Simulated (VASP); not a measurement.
# Al3Ru2 (P4/mmm) in VASP: single point with PBE

Aim: the single point of Al3Ru2 with PBE.

Everything below comes from runs of VASP 6.6.1. Logs are shortened: lines on timing, memory, paths and dates and some standing lists are left out, and cuts for length are marked.

## Step 1: The cell of the first run

The structure is tetragonal, space group P4/mmm (No. 123). Conventional cell: a = 4.411 Å, b = 4.411 Å, c = 3.684 Å, α = 90.00°, β = 90.00°, γ = 90.00°. Within 2.4 Å of Al (site symmetry mmm) lie 2 Ru at 1.84 Å and 2 Al at 2.21 Å. Within 2.9 Å of Al (site symmetry 4/mmm) lie 4 Al at 2.21 Å and 8 Ru at 2.87 Å. Ru (site symmetry mmm) has 2 Al at 1.84 Å within 2.4 Å.

## Step 2: Single point, PBE

Input file INCAR:

```
ALGO = Normal ; EDIFF = 1E-7
ENCUT = 520 ; GGA = PE
ISIF = 2 ; ISMEAR = 0
LASPH = True ; LCHARG = True
LELF = True ; LREAL = False
LVHAR = True ; LWAVE = False
NBANDS = 26 ; NELM = 80
PREC = Accurate ; SIGMA = 0.1
```

Input file KPOINTS:

```
k-points
0
Gamma
  4 4 6
```

Input file POSCAR:

```
Al3Ru2
1.0
    4.4114440200      0.0000000000      0.0000000000
    0.0000000000      4.4114440200      0.0000000000
    0.0000000000      0.0000000000      3.6839524200
Al Ru
3 2
Direct
    0.0000000000      0.5000000000      0.5000000000
    0.5000000000      0.0000000000      0.5000000000
    0.5000000000      0.5000000000      0.5000000000
    0.0000000000      0.5000000000      0.0000000000
    0.5000000000      0.0000000000      0.0000000000
```

Potentials or basis: VASP PAW PBE potentials, release 64 (Al, Ru_pv).

Run with:

```bash
$ cat potpaw_PBE.64/Al/POTCAR potpaw_PBE.64/Ru_pv/POTCAR > POTCAR
$ mpirun -np 1 vasp_std > vasp.out
```

OUTCAR:

```text
EDIFF = 1E-7
   ENCUT = 520
   GGA = PE
   ISIF = 2
   ISMEAR = 0
   LASPH = True
   LREAL = False
   NELM = 80
   PREC = Accurate

 ion  position               nearest neighbor table
   1  0.000  0.500  0.500-   4 1.84   4 1.84   3 2.21   3 2.21   2 3.12   2 3.12   2 3.12   2 3.12

   2  0.500  0.000  0.500-   5 1.84   5 1.84   3 2.21   3 2.21   1 3.12   1 3.12   1 3.12   1 3.12

   3  0.500  0.500  0.500-   1 2.21   2 2.21   2 2.21   1 2.21   4 2.87   5 2.87   4 2.87   5 2.87
                             5 2.87   5 2.87   4 2.87   4 2.87
   4  0.000  0.500  0.000-   1 1.84   1 1.84   3 2.87   3 2.87   3 2.87   3 2.87   5 3.12   5 3.12
                             5 3.12   5 3.12
   5  0.500  0.000  0.000-   2 1.84   2 1.84   3 2.87   3 2.87   3 2.87   3 2.87   4 3.12   4 3.12
                             4 3.12   4 3.12

  LATTYP: Found a simple tetragonal cell.
 ALAT       =     4.4114440200
 C/A-ratio  =     0.8350899169

  Lattice vectors:

 A1 = (   4.4114440200,   0.0000000000,   0.0000000000)
 A2 = (   0.0000000000,   4.4114440200,   0.0000000000)
 A3 = (   0.0000000000,   0.0000000000,   3.6839524200)

Analysis of symmetry for initial positions (statically):
=====================================================================
 Subroutine PRICEL returns:
 Original cell was already a primitive cell.

 Routine SETGRP: Setting up the symmetry group for a
 simple tetragonal supercell.

 Subroutine GETGRP returns: Found 16 space group operations
 (whereof 16 operations were pure point group operations)
 out of a pool of 16 trial point group operations.

The static configuration has the point symmetry D_4h.

Analysis of symmetry for dynamics (positions and initial velocities):
=====================================================================
 Subroutine PRICEL returns:
 Original cell was already a primitive cell.

 Routine SETGRP: Setting up the symmetry group for a
 simple tetragonal supercell.

 Subroutine GETGRP returns: Found 16 space group operations
 (whereof 16 operations were pure point group operations)
 out of a pool of 16 trial point group operations.

The dynamic configuration has the point symmetry D_4h.

 Subroutine INISYM returns: Found 16 space group operations
 (whereof 16 operations are pure point group operations),
 and found     1 'primitive' translations

----------------------------------------------------------------------------------------

                                     Primitive cell

  volume of cell :      71.6928

  direct lattice vectors                    reciprocal lattice vectors
     4.411444020  0.000000000  0.000000000     0.226683144  0.000000000  0.000000000
     0.000000000  4.411444020  0.000000000     0.000000000  0.226683144  0.000000000
     0.000000000  0.000000000  3.683952420     0.000000000  0.000000000  0.271447588

  length of vectors
     4.411444020  4.411444020  3.683952420     0.226683144  0.226683144  0.271447588

  position of ions in fractional coordinates (direct lattice)
     0.000000000  0.500000000  0.500000000
     0.500000000  0.000000000  0.500000000
     0.500000000  0.500000000  0.500000000
     0.000000000  0.500000000  0.000000000
     0.500000000  0.000000000  0.000000000

  ion indices of the primitive-cell ions
   primitive index   ion index
                 1           1
                 2           2
                 3           3
                 4           4
                 5           5

----------------------------------------------------------------------------------------

 KPOINTS: k-points

Automatic generation of k-mesh.
 Grid dimensions read from file:
 generate k-points for:    4    4    6

 Generating k-lattice:

  Cartesian coordinates                     Fractional coordinates (reciprocal lattice)
     0.056670786  0.000000000  0.000000000     0.250000000  0.000000000  0.000000000
     0.000000000  0.056670786  0.000000000     0.000000000  0.250000000  0.000000000
     0.000000000  0.000000000  0.045241265     0.000000000  0.000000000  0.166666667

  Length of vectors
     0.056670786  0.056670786  0.045241265

  Shift w.r.t. Gamma in fractional coordinates (k-lattice)
     0.000000000  0.000000000  0.000000000

 Subroutine IBZKPT returns following result:
 ===========================================

 Found     24 irreducible k-points:

 Following reciprocal coordinates:
            Coordinates               Weight
  0.000000  0.000000  0.000000      1.000000
  0.250000  0.000000  0.000000      4.000000
  0.500000  0.000000  0.000000      2.000000
  0.250000  0.250000  0.000000      4.000000
  0.500000  0.250000  0.000000      4.000000
  0.500000  0.500000  0.000000      1.000000
[... 16 lines left out ...]
  0.500000  0.250000  0.500000      4.000000
  0.500000  0.500000  0.500000      1.000000
   k-points           NKPTS =     24   k-points in BZ     NKDIM =     24   number of bands    NBANDS=     26
   number of dos      NEDOS =    301   number of ions     NIONS =      5
   total plane-waves  NPLWV =  36288
   dimension x,y,z NGX =    36 NGY =   36 NGZ =   28
   dimension x,y,z NGXF=    72 NGYF=   72 NGZF=   56
   ions per type =               3   2
   NGX,Y,Z   is equivalent  to a cutoff of  13.57, 13.57, 12.64 a.u.
   NGXF,Y,Z  is equivalent  to a cutoff of  27.13, 27.13, 25.27 a.u.
 SYSTEM =  unknown system
   PREC   = accura    normal or accurate (medium, high low for compatibility)
   ISTART =      0    job   : 0-new  1-cont  2-samecut
   ICHARG =      2    charge: 1-file 2-atom 10-const
   ISPIN  =      1    spin polarized calculation?
   LNONCOLLINEAR =      F non collinear calculations
   LSORBIT =      F    spin-orbit coupling
   LASPH  =      T    aspherical Exc in radial PAW
   ENCUT  =  520.0 eV  38.22 Ry    6.18 a.u.   8.20  8.20  6.85*2*pi/ulx,y,z
   NELM   =     80;   NELMIN=  2; NELMDL= -5     # of ELM steps
   EDIFF  = 0.1E-06   stopping-criterion for ELM
   LREAL  =      F    real-space projection
   EDIFFG = 0.1E-05   stopping-criterion for IOM
   NSW    =      0    number of steps for IOM
   IBRION =     -1    ionic relax: 0-MD 1-quasi-New 2-CG
   NFREE  =      0    steps in history (QN), initial steepest desc. (CG)
   ISIF   =      2    stress and relaxation
   ISYM   =      2    0-nonsym 1-usesym 2-fastsym
   POTIM  = 0.5000    time-step for ionic-motion
   TEBEG  =    0.0;   TEEND  =   0.0 temperature during run
   PSTRESS=    0.0 pullay stress
   NELECT =      37.0000    total number of electrons
   NUPDOWN=      -1.0000    fix difference up-down
   EMIN   =  10.00;   EMAX   =-10.00  energy-range for DOS
   EFERMI =   0.00;   METHOD = LEGACY
   ISMEAR =     0;   SIGMA  =   0.10  broadening in eV -4-tet -1-fermi 0-gaus
   EFERMI_NEDOS =   21; number of points for ismear=-14 and -15
   IALGO  =     38    algorithm
   IMIX   =      4    mixing-type and parameters
     AMIX     =   0.40;   BMIX     =  1.00
     AMIX_MAG =   1.60;   BMIX_MAG =  1.00
  volume/ion in A,a.u.               =      14.34        96.76
  Fermi-wavevector in a.u.,A,eV,Ry     =   1.313158  2.481508 23.461657  1.724383
  Thomas-Fermi vector in A             =   2.443500
   LORBIT       =      0    0 simple, 1 ext, 2 COOP (PROOUT), +10 PAW based schemes
   GGA     = PE    functional components
   LHFCALC =     F    Hartree Fock is set to
   AEXX    =    0.0000 exact exchange contribution
   IVDW    =     0    specifies the selected vdW correction
   LEPSILON=     F    determine dielectric tensor
   LRPA    =     F    only Hartree local field effects (RPA)
 non-spin polarized calculation
 Gauss-broadening in eV      SIGMA  =   0.10
  energy-cutoff  :      520.00
  volume of cell :       71.69
 maximum number of plane-waves:      1944
 NGX is ok and might be reduce to    36
   NGX = 17   NGY = 17   NGZ = 13

 number of electron      36.9999992 magnetization

 Free energy of the ion-electron system (eV)
  ---------------------------------------------------
  ext. energy  EPLUGINS =         0.00000000
  ---------------------------------------------------
  free energy    TOTEN  =       -14.27645906 eV

  energy without entropy =      -14.25447353  energy(sigma->0) =      -14.26546629

 E-fermi :   9.4395     XC(G=0): -11.5565

 val. band max:        9.4377731956   @ k =   0.5000   0.5000   0.3333
 cond. band min:       9.4681570323   @ k =   0.2500   0.2500   0.3333
 fundamental gap:      0.0303838367
 Fermi energy:         9.4395150957

 k-point     1 :       0.0000    0.0000    0.0000
  band No.  band energies     occupation
      1     -33.3745      2.00000
      2     -33.3511      2.00000
      3     -32.4373      2.00000
      4     -32.4373      2.00000
      5     -32.2507      2.00000
      6     -32.2507      2.00000
[... 18 lines left out ...]
     25      14.7911      0.00000
     26      15.8026      0.00000

 k-point     2 :       0.2500    0.0000    0.0000
  band No.  band energies     occupation
      1     -33.3711      2.00000
      2     -33.3545      2.00000
      3     -32.4297      2.00000
      4     -32.4287      2.00000
      5     -32.2602      2.00000
      6     -32.2594      2.00000
[... 18 lines left out ...]
     25      15.2510      0.00000
     26      16.6111      0.00000

 k-point     3 :       0.5000    0.0000    0.0000
  band No.  band energies     occupation
      1     -33.3628      2.00000
      2     -33.3628      2.00000
      3     -32.4212      2.00000
      4     -32.4192      2.00000
      5     -32.2705      2.00000
      6     -32.2692      2.00000
[... 18 lines left out ...]
     25      14.9775      0.00000
     26      15.5698      0.00000

 k-point     4 :       0.2500    0.2500    0.0000
  band No.  band energies     occupation
      1     -33.3686      2.00000
      2     -33.3569      2.00000
      3     -32.4591      2.00000
      4     -32.3909      2.00000
      5     -32.2976      2.00000
      6     -32.2320      2.00000
[... 18 lines left out ...]
     25      15.4310      0.00000
     26      16.0032      0.00000

 k-point     5 :       0.5000    0.2500    0.0000
  band No.  band energies     occupation
      1     -33.3627      2.00000
      2     -33.3627      2.00000
      3     -32.4688      2.00000
      4     -32.3722      2.00000
      5     -32.3162      2.00000
      6     -32.2237      2.00000
[... 18 lines left out ...]
     25      15.5274      0.00000
     26      15.8990      0.00000

 k-point     6 :       0.5000    0.5000    0.0000
  band No.  band energies     occupation
      1     -33.3627      2.00000
      2     -33.3627      2.00000
      3     -32.4891      2.00000
      4     -32.3525      2.00000
      5     -32.3356      2.00000
      6     -32.2047      2.00000
[... 427 lines left out ...]
 k-point    21 :       0.5000    0.0000    0.5000
  band No.  band energies     occupation
      1     -33.5058      2.00000
      2     -33.5056      2.00000
      3     -32.4242      2.00000
      4     -32.4226      2.00000
      5     -32.2739      2.00000
      6     -32.2726      2.00000
[... 18 lines left out ...]
     25      14.8964      0.00000
     26      16.4025      0.00000

 k-point    22 :       0.2500    0.2500    0.5000
  band No.  band energies     occupation
      1     -33.5121      2.00000
      2     -33.4992      2.00000
      3     -32.4619      2.00000
      4     -32.3943      2.00000
      5     -32.3008      2.00000
      6     -32.2356      2.00000
[... 18 lines left out ...]
     25      15.1538      0.00000
     26      15.8115      0.00000

 k-point    23 :       0.5000    0.2500    0.5000
  band No.  band energies     occupation
      1     -33.5056      2.00000
      2     -33.5055      2.00000
      3     -32.4715      2.00000
      4     -32.3757      2.00000
      5     -32.3194      2.00000
      6     -32.2274      2.00000
[... 18 lines left out ...]
     25      15.3763      0.00000
     26      16.3651      0.00000

 k-point    24 :       0.5000    0.5000    0.5000
  band No.  band energies     occupation
      1     -33.5055      2.00000
      2     -33.5055      2.00000
      3     -32.4916      2.00000
      4     -32.3561      2.00000
      5     -32.3385      2.00000
      6     -32.2084      2.00000
[... 18 lines left out ...]
     25      17.7796      0.00000
     26      17.7796      0.00000

------------------------ aborting loop because EDIFF is reached ----------------------------------------

  FORCE on cell =-STRESS in cart. coord.  units (eV):
  Direction    XX          YY          ZZ          XY          YZ          ZX
  --------------------------------------------------------------------------------------
  -------------------------------------------------------------------------------------
  Total        9.8958026      9.8958026     90.8189498      0.0000000      0.0000000     -0.0000000
  in kB      221.1495448    221.1495448   2029.6048902      0.0000000      0.0000000     -0.0000000
  external PRESSURE =     823.9679933 kB  Pullay stress =       0.0000000 kB

 VOLUME and BASIS-vectors are now :
 -----------------------------------------------------------------------------
  energy-cutoff  :      520.00
  volume of cell :       71.69
      direct lattice vectors                 reciprocal lattice vectors
     4.411444020  0.000000000  0.000000000     0.226683144  0.000000000  0.000000000
     0.000000000  4.411444020  0.000000000     0.000000000  0.226683144  0.000000000
     0.000000000  0.000000000  3.683952420     0.000000000  0.000000000  0.271447588

 POSITION                                       TOTAL-FORCE (eV/Angst)
 -----------------------------------------------------------------------------------
      0.00000      2.20572      1.84198         0.000000      0.000000      0.000000
      2.20572      0.00000      1.84198         0.000000      0.000000      0.000000
      2.20572      2.20572      1.84198         0.000000      0.000000      0.000000
      0.00000      2.20572      0.00000         0.000000      0.000000      0.000000
      2.20572      0.00000      0.00000         0.000000      0.000000      0.000000
 -----------------------------------------------------------------------------------
    total drift:                                0.000000      0.000000     -0.000000

  FREE ENERGIE OF THE ION-ELECTRON SYSTEM (eV)
  ---------------------------------------------------
  free  energy   TOTEN  =       -14.2764590573 eV

  energy  without entropy=      -14.2544735308  energy(sigma->0) =      -14.26546629
```

It took 20 s on 1 thread of Intel Xeon 6975P-C (Granite Rapids), shared host; peak memory 0.19 GiB.

Results:

```
Free energy : -14.2765 eV
Pressure    : 82.4 GPa
```

Stress tensor (GPa, compression positive):
```
 22.11   0.00   0.00
  0.00  22.11   0.00
  0.00   0.00 202.96
```
